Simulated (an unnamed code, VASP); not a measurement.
Two plane-wave programs on ZrS2

```
S Zr
1.0
     6.24116    0.00000    0.00000
    -3.12058    5.40501    0.00000
     0.00000    0.00000   24.30000
S Zr
6 3
Cartesian
  2.0804 3.6033 13.8288
  -1.0082 5.3857 13.8281
  5.2335 1.8196 13.8278
  1.0702 1.7862 16.7422
  4.1648 3.6027 16.7421
  1.0700 5.4198 16.7422
  0.0212 3.6029 15.3297
  0.0212 -0.0003 15.2647
  3.1418 1.8011 15.2606
```

Alike in both runs: task single point; functional PBEsol; dispersion D3(BJ); k mesh 6 × 6 × 1; occupations gaussian, width 0.04 eV; no spin polarisation.

|  | VASP | unnamed code |
| --- | --- | --- |
| version | VASP 6.6.1 | unnamed code |
| potentials or method | VASP PAW PBE potentials, release 64 (S, Zr_sv), cutoff 400 eV | scalar-relativistic, plane waves, PAW |
| valence electrons in the cell | 72 | 72 |

|  | VASP | unnamed code | unnamed code less VASP |
| --- | --- | --- | --- |
| gap on the k mesh at the Fermi level (eV) | 0.95 | 0.95 | +0.002 |
| least direct gap on the mesh (eV) | 1.54 | 1.54 | -0.004 |
| rms of the force components (eV/Å) | 0.026 | 0.020 | -0.0057 |

VASP's potentials were made for PBE, not for PBEsol, and the unnamed code warns of the same on its side.

Time and hardware:

- unnamed code: 15 s of wall time on 4 threads of an Intel Xeon 6975P-C (Granite Rapids), started by `dft run input.yaml --threads 4 --pin off --max-ram 12288MiB --backend cpu --events-out ev --progress --plain --runs-dir out`.

Each run was timed once on a shared host, so it is rough. A run may also have computed things that aren't shown. The unnamed code was a development build. These times show the scale of the cost.
